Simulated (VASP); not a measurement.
# MgS (I4/mmm) in VASP: single point with PBEsol

Aim: the single point of MgS with PBEsol.

Program: VASP 6.6.1. These are calculated values, not measurements. Logs are shortened: lines on timing, memory, paths and dates and some standing lists are left out, and cuts for length are marked.

### 1 The cell of the first run

Symmetry: I4/mmm, No. 139, tetragonal system. Conventional cell: a = 3.679 Å, b = 3.679 Å, c = 5.411 Å, α = 90.00°, β = 90.00°, γ = 90.00°. Within 3.4 Å of Mg (site symmetry 4/mmm) lie 6 S at 2.60 to 2.71 Å. S (site symmetry 4/mmm) has 6 Mg at 2.60 to 2.71 Å within 3.4 Å.

### 2 Single point, PBEsol (strain +0.000 along x and y, +0.040 along z)

Input file INCAR:

```
SYSTEM = MgS
PREC     = Accurate       ! precision mode
ENCUT    = 600            ! plane-wave cutoff, eV
EDIFF    = 1E-6           ! SCF threshold, eV
ISMEAR   = 0              ! smearing method
SIGMA    = 0.05           ! smearing width, eV
LREAL    = .False.        ! projectors in reciprocal space
LASPH    = .True.         ! aspherical terms in the spheres
NELM     = 120            ! most SCF steps
ALGO     = Normal         ! electronic algorithm
ISIF     = 2              ! what is computed and relaxed
LWAVE    = .False.        ! write WAVECAR
LCHARG   = .False.        ! write CHGCAR
GGA      = PS             ! functional
NBANDS   = 11             ! bands
GGA_COMPAT= .False.
```

Input file KPOINTS:

```
Automatic mesh
0
Gamma
  8 8 8
  0 0 0
```

Input file POSCAR:

```
MgS
1.0
    0.0000000000      2.6016500000      2.7057160000
    2.6016500000      0.0000000000      2.7057160000
    2.6016500000      2.6016500000      0.0000000000
Mg S
1 1
Direct
    0.0000000000      0.0000000000      0.0000000000
    0.5000000000      0.5000000000      0.5000000000
```

Potentials or basis: VASP PAW PBE potentials, release 64 (Mg, S).

The run is started by

```console
> cat potpaw_PBE.64/Mg/POTCAR potpaw_PBE.64/S/POTCAR > POTCAR
> mpirun -np 1 vasp_std > vasp.out
```

OUTCAR:

```text
SYSTEM = MgS
   PREC = Accurate
   ENCUT = 600
   EDIFF = 1E-6
   ISMEAR = 0
   LREAL = .False.
   LASPH = .True.
   NELM = 120
   ISIF = 2
   GGA = PS

 ion  position               nearest neighbor table
   1  0.000  0.000  0.000-   2 2.60   2 2.60   2 2.60   2 2.60   2 2.71   2 2.71
   2  0.500  0.500  0.500-   1 2.60   1 2.60   1 2.60   1 2.60   1 2.71   1 2.71

  LATTYP: Found a body centered tetragonal cell.
 ALAT       =     3.6792887145
 C/A-ratio  =     1.4707821049

  Lattice vectors:

 A1 = (  -2.6016500000,   0.0000000000,   2.7057160000)
 A2 = (   2.6016500000,   0.0000000000,   2.7057160000)
 A3 = (   0.0000000000,   2.6016500000,  -2.7057160000)

Analysis of symmetry for initial positions (statically):
=====================================================================
 Subroutine PRICEL returns:
 Original cell was already a primitive cell.

 Routine SETGRP: Setting up the symmetry group for a
 body centered tetragonal supercell.

 Subroutine GETGRP returns: Found 16 space group operations
 (whereof 16 operations were pure point group operations)
 out of a pool of 16 trial point group operations.

The static configuration has the point symmetry D_4h.

Analysis of symmetry for dynamics (positions and initial velocities):
=====================================================================
 Subroutine PRICEL returns:
 Original cell was already a primitive cell.

 Routine SETGRP: Setting up the symmetry group for a
 body centered tetragonal supercell.

 Subroutine GETGRP returns: Found 16 space group operations
 (whereof 16 operations were pure point group operations)
 out of a pool of 16 trial point group operations.

The dynamic configuration has the point symmetry D_4h.

 Subroutine INISYM returns: Found 16 space group operations
 (whereof 16 operations are pure point group operations),
 and found     1 'primitive' translations

----------------------------------------------------------------------------------------

                                     Primitive cell

  volume of cell :      36.6277

  direct lattice vectors                    reciprocal lattice vectors
     0.000000000  2.601650000  2.705716000    -0.192185728  0.192185728  0.184793970
     2.601650000  0.000000000  2.705716000     0.192185728 -0.192185728  0.184793970
     2.601650000  2.601650000  0.000000000     0.192185728  0.192185728 -0.184793970

  length of vectors
     3.753595849  3.753595849  3.679288715     0.328663231  0.328663231  0.328663231

  position of ions in fractional coordinates (direct lattice)
     0.000000000  0.000000000  0.000000000
[... 89 lines left out ...]
   NELECT =       8.0000    total number of electrons
   NUPDOWN=      -1.0000    fix difference up-down
   EMIN   =  10.00;   EMAX   =-10.00  energy-range for DOS
   EFERMI =   0.00;   METHOD = LEGACY
   ISMEAR =     0;   SIGMA  =   0.05  broadening in eV -4-tet -1-fermi 0-gaus
   EFERMI_NEDOS =   21; number of points for ismear=-14 and -15
   IALGO  =     38    algorithm
   IMIX   =      4    mixing-type and parameters
     AMIX     =   0.40;   BMIX     =  1.00
     AMIX_MAG =   1.60;   BMIX_MAG =  1.00
  volume/ion in A,a.u.               =      18.31       123.59
  Fermi-wavevector in a.u.,A,eV,Ry     =   0.985904  1.863089 13.224967  0.972008
  Thomas-Fermi vector in A             =   2.117246
   LORBIT       =      0    0 simple, 1 ext, 2 COOP (PROOUT), +10 PAW based schemes
   GGA     = PS    functional components
   LHFCALC =     F    Hartree Fock is set to
   AEXX    =    0.0000 exact exchange contribution
   IVDW    =     0    specifies the selected vdW correction
   LEPSILON=     F    determine dielectric tensor
   LRPA    =     F    only Hartree local field effects (RPA)
 non-spin polarized calculation
 Gauss-broadening in eV      SIGMA  =   0.05
  energy-cutoff  :      600.00
  volume of cell :       36.63
 maximum number of plane-waves:      1259
 NGX is ok and might be reduce to    30

 number of electron       7.9999999 magnetization

 Free energy of the ion-electron system (eV)
  ---------------------------------------------------
  ext. energy  EPLUGINS =         0.00000000
  ---------------------------------------------------
  free energy    TOTEN  =        -9.04257644 eV

  energy without entropy =       -9.04257644  energy(sigma->0) =       -9.04257644

 E-fermi :   3.6540     XC(G=0):  -9.6733

 val. band max:        3.4324945889   @ k =   0.0000   0.0000   0.0000
 cond. band min:       5.9014939491   @ k =   0.5000   0.0000   0.5000
 fundamental gap:      2.4689993602
 Fermi energy:         3.6540075764

 k-point     1 :       0.0000    0.0000    0.0000
  band No.  band energies     occupation
      1      -9.1369      2.00000
      2       3.2750      2.00000
      3       3.2750      2.00000
      4       3.4325      2.00000
      5       6.6268      0.00000
      6      10.9506      0.00000
      7      11.3473      0.00000
      8      11.3473      0.00000
      9      13.3172      0.00000
     10      13.8598      0.00000
     11      15.4947      0.00000
[... 309 lines left out ...]
 k-point    24 :       0.3750    0.0000    0.1250
  band No.  band energies     occupation
      1      -8.1828      2.00000
      2      -0.3629      2.00000
      3       2.4784      2.00000
      4       2.5573      2.00000
      5       8.3605      0.00000
      6       9.8926      0.00000
      7      11.1204      0.00000
      8      11.3785      0.00000
      9      14.3417      0.00000
     10      16.0075      0.00000
     11      16.0602      0.00000

 [... further k-points ...]

------------------------ aborting loop because EDIFF is reached ----------------------------------------

  FORCE on cell =-STRESS in cart. coord.  units (eV):
  Direction    XX          YY          ZZ          XY          YZ          ZX
  --------------------------------------------------------------------------------------
  -------------------------------------------------------------------------------------
  Total       -0.5886453     -0.5886453     -1.2865065      0.0000000      0.0000000      0.0000000
  in kB      -25.7486403    -25.7486403    -56.2746255      0.0000000      0.0000000      0.0000000
  external PRESSURE =     -35.9239687 kB  Pullay stress =       0.0000000 kB

 VOLUME and BASIS-vectors are now :
 -----------------------------------------------------------------------------
  energy-cutoff  :      600.00
  volume of cell :       36.63
      direct lattice vectors                 reciprocal lattice vectors
     0.000000000  2.601650000  2.705716000    -0.192185728  0.192185728  0.184793970
     2.601650000  0.000000000  2.705716000     0.192185728 -0.192185728  0.184793970
     2.601650000  2.601650000  0.000000000     0.192185728  0.192185728 -0.184793970

 POSITION                                       TOTAL-FORCE (eV/Angst)
 -----------------------------------------------------------------------------------
      0.00000      0.00000      0.00000         0.000000     -0.000000      0.000000
      2.60165      2.60165      2.70572        -0.000000      0.000000      0.000000
 -----------------------------------------------------------------------------------
    total drift:                               -0.000000     -0.000000      0.000000

  FREE ENERGIE OF THE ION-ELECTRON SYSTEM (eV)
  ---------------------------------------------------
  free  energy   TOTEN  =        -9.0425764381 eV

  energy  without entropy=       -9.0425764381  energy(sigma->0) =       -9.04257644
```

OSZICAR:

```text
N       E                     dE             d eps       ncg     rms          rms(c)
DAV:   1     0.250736250988E+02    0.25074E+02   -0.39226E+03  1338   0.668E+02
DAV:   2    -0.770603686926E+01   -0.32780E+02   -0.30791E+02  1618   0.105E+02
DAV:   3    -0.941834231659E+01   -0.17123E+01   -0.17093E+01  1618   0.255E+01
DAV:   4    -0.942972027238E+01   -0.11378E-01   -0.11377E-01  1542   0.248E+00
DAV:   5    -0.942982532329E+01   -0.10505E-03   -0.10505E-03  1663   0.238E-01    0.395E+00
DAV:   6    -0.908760494610E+01    0.34222E+00   -0.74942E-01  1493   0.329E+00    0.296E+00
DAV:   7    -0.904595073020E+01    0.41654E-01   -0.18640E-01  1575   0.180E+00    0.187E+00
DAV:   8    -0.904286154478E+01    0.30892E-02   -0.11592E-02  1445   0.621E-01    0.755E-01
DAV:   9    -0.904258938018E+01    0.27216E-03   -0.63122E-04  1560   0.136E-01    0.326E-01
DAV:  10    -0.904257521667E+01    0.14164E-04   -0.15950E-04  1511   0.561E-02    0.192E-02
DAV:  11    -0.904257648836E+01   -0.12717E-05   -0.18474E-06  1555   0.865E-03    0.157E-02
DAV:  12    -0.904257643811E+01    0.50245E-07   -0.10500E-07   874   0.196E-03
   1 F= -.90425764E+01 E0= -.90425764E+01  d E =-.164869E-12
```

stdout:

```text
POSCAR found type information on POSCAR MgS
 POSCAR found :  2 types and       2 ions
 scaLAPACK will be used
 -----------------------------------------------------------------------------
|                                                                             |
|                                                                             |
|     You enforced a specific xc type in the INCAR file but a different       |
|     I HOPE YOU KNOW WHAT YOU ARE DOING!                                     |
|                                                                             |
 -----------------------------------------------------------------------------

 LDA part: xc-table for (Slater+PW92), standard interpolation
 POSCAR, INCAR and KPOINTS ok, starting setup
 FFT: planning ... GRIDC
 FFT: planning ... GRID_SOFT
 FFT: planning ... GRID
 WAVECAR not read
 entering main loop
```

Run time: 28 s. Hardware: 1 thread of Intel Xeon (Emerald Rapids), shared host; peak memory 0.19 GiB.

Results:

```yaml
Free_energy: -9.0426 eV
Pressure: -3.6 GPa
Band_gap_on_the_k_mesh: 2.47 eV (least direct gap 3.19 eV)
```

Caveat: the cell differs from its parent crystal (strain +0.000 along x and y, +0.040 along z); the cell stands under tension; the PAW data sets were made with another functional, which shifts forces and pressure a little. A k mesh can miss the band edges.
